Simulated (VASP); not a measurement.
## TeWSe: single point with PBEsol+D3(BJ)

System: TeWSe, a slab with vacuum.

```xyz
3
Lattice="3.3972 0.0000 0.0000 -1.6986 2.9421 0.0000 0.0000 0.0000 25.3200" Properties=species:S:1:pos:R:3 pbc="T T T"
Se    0.0000    1.9614   14.2309
W     1.6986    0.9807   15.8401
Te    0.0000    1.9614   17.6929
```

```
Program                : VASP 6.6.1
Task                   : single point
Functional             : PBEsol
Dispersion             : D3(BJ)
Potentials or basis    : VASP PAW PBE potentials, release 64 (Se, W_sv, Te)
Cutoff                 : 400 eV
k mesh                 : 12 × 12 × 1
Occupations            : gaussian, width 0.04 eV
Spin                   : no spin polarisation
Dipole correction      : yes
Further INCAR settings : ALGO = Normal; EDIFF = 1e-06; NBANDS = 20; NELMDL = -8
```

- Largest force: 0.098 eV/Å
- Band gap on the k mesh: 1.42 eV
- Dispersion energy per atom: -0.318 eV

Forces on the atoms (eV/Å):
```
Se   0.000  0.000 -0.053
W    0.000  0.000 -0.044
Te   0.000  0.000  0.098
```

Levels at points of the mesh, in eV from the valence-band top:
```tsv
k point	band 10	band 11	band 12	band 13	band 14	band 15	band 16	band 17
(0.00, 0.00, 0.00)	-2.23	-0.84	-0.84	-0.20	2.98	2.98	3.82	3.82
(0.50, 0.00, 0.00)	-2.77	-1.92	-0.90	-0.54	2.19	2.38	3.28	4.16
```

It took 2.1 min on 1 thread of Intel(R) Xeon(R) Processor (Emerald Rapids), on a shared host, peak memory 0.34 GiB.

Caveat: the PAW data sets were made with another functional, which shifts forces and pressure a little; spin-orbit coupling is left out, which moves the levels of the heavy elements.
